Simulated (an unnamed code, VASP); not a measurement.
## Al5Cl in VASP and in the unnamed code

File INCAR:

```
ALGO = Normal ; EDIFF = 1E-7
EDIFFG = -0.01 ; ENCUT = 500
GGA = PE ; GGA_COMPAT = F
IBRION = 2 ; ISIF = 3
ISMEAR = 0 ; LASPH = T
LCHARG = F ; LREAL = F
LWAVE = F ; NELM = 120
NELMIN = 4 ; NSW = 100
PREC = Accurate ; SIGMA = 0.1
```

Contents of KPOINTS:

```
k-points
0
Gamma
  12 12 8
```

POSCAR

```
Al5Cl
1.0
    5.4742416181      0.0000000000      0.0000000000
   -2.7371208091      4.7408323077      0.0000000000
    0.0000000000      0.0000000000      4.6298646150
Al Cl
5 1
Direct
    0.6666666667      0.3333333333      0.0000000000
    0.5000000000      0.0000000000      0.5000000000
    0.5000000000      0.5000000000      0.5000000000
    0.0000000000      0.5000000000      0.5000000000
    0.3333333333      0.6666666667      0.0000000000
    0.0000000000      0.0000000000      0.0000000000
```

Input for the unnamed code:

```yaml
crystal:
  lattice:
    - [5.4742416181, 0.0, 0.0]
    - [-2.7371208091, 4.7408323077, 0.0]
    - [0.0, 0.0, 4.629864615]
  atoms:
    - { symbol: Al, position: [0.6666666667, 0.3333333333, 0.0] }
    - { symbol: Al, position: [0.5, 0.0, 0.5] }
    - { symbol: Al, position: [0.5, 0.5, 0.5] }
    - { symbol: Al, position: [0.0, 0.5, 0.5] }
    - { symbol: Al, position: [0.3333333333, 0.6666666667, 0.0] }
    - { symbol: Cl, position: [0.0, 0.0, 0.0] }
basis:
  ecutwfc: 420
kpoints:
  mp_grid: { grid: [12, 12, 8] }
hamiltonian:
  xc: pbe
scf:
  occupations: { method: gaussian, width: 0.1 }
output:
  forces: true
  stress: true
  eigenvalues: true
relax:
  adjacent_minimum: "off"
  f_tol: 0.01
  max_steps: 80
  cell: { stress_tol: 0.05 }
```

Change from the starting cell: species swapped into the RbAu5 type (P6/mmm, No. 191).

Alike in both runs: task relaxation of cell and atoms; functional PBE; k mesh 12 × 12 × 8; occupations gaussian, width 0.1 eV; no spin polarisation.

|  | VASP | unnamed code |
| --- | --- | --- |
| version | VASP 6.6.1 | unnamed code |
| potentials or method | VASP PAW PBE potentials, release 64 (Al, Cl) | scalar-relativistic, plane waves, PAW |
| plane-wave cutoff (eV) | 500 | 420 |
| valence electrons in the cell | 22 | 22 |

VASP gave:

```
gap on the k mesh at the Fermi level, each at its own relaxed structure (eV)  : none
relaxed volume (Å³/atom)                                                      : 20.17
relaxed length of the cell vector where the two differ most in proportion (Å) : 4.574
```

Problem. Which values does the unnamed code return?

Solution. gap on the k mesh at the Fermi level, each at its own relaxed structure (eV): none; relaxed volume (Å³/atom): 20.18; relaxed length of the cell vector where the two differ most in proportion (Å): 4.578.

A gap of «none» marks a metal or a gap that the smearing closes.

Cost of the runs:

- unnamed code: 131 s of wall time on 1 thread of an Intel Xeon at 2.5 GHz (Skylake/Cascade Lake), started by `dft run input.yaml --threads 1 --pin off --max-ram 2560MiB --backend cpu --events-out ev --progress --plain --runs-dir out`.

Each time is that of a single run on a host shared with other jobs, which can slow it. The unnamed code's time covers its whole relaxation, of 5 steps. The unnamed code was a development build.
